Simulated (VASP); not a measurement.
Write the native input for VASP 6.6.1 that does the following.

```
Task                   : relaxation of cell and atoms
Functional             : LDA
Potentials or basis    : VASP PAW LDA potentials, release 64 (Ti_sv)
Cutoff                 : 500 eV
k mesh                 : 15 × 15 × 15
Occupations            : fermi-dirac, width 0.05 eV
Spin                   : no spin polarisation
Dipole correction      : no
Further INCAR settings : ALGO = Normal; EDIFF = 1e-07; IBRION = 2; EDIFFG = -0.03; NSW = 60; ISIF = 3
```

The structure of Ti lies in POSCAR:

```
Ti
1.0
    0.0000000000      2.0300000000      2.0300000000
    2.0300000000      0.0000000000      2.0300000000
    2.0300000000      2.0300000000      0.0000000000
Ti
1
Direct
    0.0000000000      0.0000000000      0.0000000000
```

This isn't the form of Ti at room conditions, which is hcp.

One way to write it, as run:

INCAR

```
SYSTEM = Ti
  PREC = Accurate
  ENCUT = 500
  EDIFF = 1E-7
  ISMEAR = -1
  SIGMA = 0.05
  LREAL = .False.
  LASPH = .True.
  NELM = 120
  ALGO = Normal
  ISIF = 3
  LWAVE = .False.
  LCHARG = .False.
  GGA = CA
  IBRION = 2
  NSW = 60
  EDIFFG = -0.03
  GGA_COMPAT = .False.
  NELMIN = 4
```

KPOINTS

```
regular mesh
0
Gamma
  15 15 15
  0 0 0
```

Potentials or basis: VASP PAW LDA potentials, release 64 (Ti_sv).

Run with:

```sh
$ cat potpaw_LDA.64/Ti_sv/POTCAR > POTCAR
$ mpirun -np 1 vasp_std > vasp.out
```

Results of the run:

```
Relaxed volume                        : 16.01 Å³/atom
Relaxed cell                          : a = 2.829 Å, b = 2.829 Å, c = 2.829 Å, α = 60.00°, β = 60.00°, γ = 60.00°
Space group after relaxing (to 0.1 Å) : Fm-3m (No. 225)
Energy gained by relaxing             : 11.6 meV/atom
Ionic steps                           : 3
Pressure after relaxing               : 0.0 GPa
Band gap on the k mesh                : zero (bands 6 and 7 overlap by 1.22 eV)
```

Run time: 72 s on 1 thread of Intel Xeon 8259CL, with other jobs on the host, peak memory 0.15 GiB.
